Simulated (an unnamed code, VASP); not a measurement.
## One calculation of In2S, two programs

INCAR

```
SYSTEM = In2S
ALGO     = Normal         ! electronic algorithm
EDIFF    = 1E-6           ! SCF threshold, eV
EDIFFG   = -0.04          ! ionic threshold
ENCUT    = 600            ! plane-wave cutoff, eV
GGA      = PE             ! functional
IBRION   = 2              ! ionic algorithm
ISIF     = 3              ! what is computed and relaxed
ISMEAR   = 0              ! smearing method
LASPH    = .TRUE.         ! aspherical terms in the spheres
LCHARG   = .FALSE.        ! write CHGCAR
LREAL    = .FALSE.        ! projectors in reciprocal space
LWAVE    = .FALSE.        ! write WAVECAR
NELM     = 60             ! most SCF steps
NSW      = 90             ! ionic steps
PREC     = Accurate       ! precision mode
SIGMA    = 0.1            ! smearing width, eV
```

File KPOINTS:

```
k-points
0
G
  6 6 2
  0 0 0
```

POSCAR

```
In2S
1.0
    2.8657324900      0.0000000000      0.0000000000
   -1.4328662500      2.4817971400      0.0000000000
    0.0000000000      0.0000000000     13.9901558100
In S
2 1
Direct
    0.3333333300      0.6666666700      0.8968331200
    0.3333333300      0.6666666700      0.1031668800
    0.0000000000      0.0000000000      0.0000000000
```

Input for the unnamed code:

```yaml
crystal:
  lattice:
    - [2.86573249, 0.0, 0.0]
    - [-1.43286625, 2.48179714, 0.0]
    - [0.0, 0.0, 13.99015581]
  atoms:
    - { symbol: In, position: [0.33333333, 0.66666667, 0.89683312] }
    - { symbol: In, position: [0.33333333, 0.66666667, 0.10316688] }
    - { symbol: S, position: [0.0, 0.0, 0.0] }
basis:
  ecutwfc: 420
kpoints:
  mp_grid: { grid: [6, 6, 2] }
hamiltonian:
  xc: pbe
scf:
  occupations: { method: gaussian, width: 0.1 }
  lower_state_search: "off"
output:
  forces: true
  stress: true
  eigenvalues: true
relax:
  adjacent_minimum: "off"
  f_tol: 0.04
  max_steps: 70
  cell: { stress_tol: 0.4 }
```

Change from the starting cell: species swapped into the Te2W type (P-6m2, No. 187).

Alike in both runs: task relaxation of cell and atoms; functional PBE; k mesh 6 × 6 × 2; occupations gaussian, width 0.1 eV; no spin polarisation.

|  | VASP | unnamed code |
| --- | --- | --- |
| version | VASP 6.6.1 | unnamed code |
| potentials or method | VASP PAW PBE potentials, release 64 (In_d, S), cutoff 600 eV | scalar-relativistic, plane waves, PAW |
| valence electrons in the cell | 32 | 32 |

The unnamed code gave:

| Property | Result |
| --- | --- |
| gap on the k mesh at the Fermi level, each at its own relaxed structure (eV) | 0.52 |
| relaxed volume (Å³/atom) | 36.78 |
| relaxed length of the cell vector where the two differ most in proportion (Å) | 8.780 |

Q: What did VASP give for the same quantities?

A: gap on the k mesh at the Fermi level, each at its own relaxed structure (eV): 0.66; relaxed volume (Å³/atom): 60.75; relaxed length of the cell vector where the two differ most in proportion (Å): 14.707.

One of these differences is far larger than is usual between the two programs; its cause wasn't traced.

The k mesh is coarse, so the values compare programs but aren't converged. Noted on VASP's run: the volume moved by over 15 %.

Run times:

- unnamed code: 41 s of wall time on 1 thread of an Intel Xeon 6975P-C (Granite Rapids), started by `dft run input.yaml --threads 1 --pin off --max-ram 2560MiB --backend cpu --events-out ev --progress --plain --runs-dir out`.

Each time is that of a single run on a shared host, so it is rough. The unnamed code's time covers its whole relaxation, of 27 steps. The unnamed code was a development build.
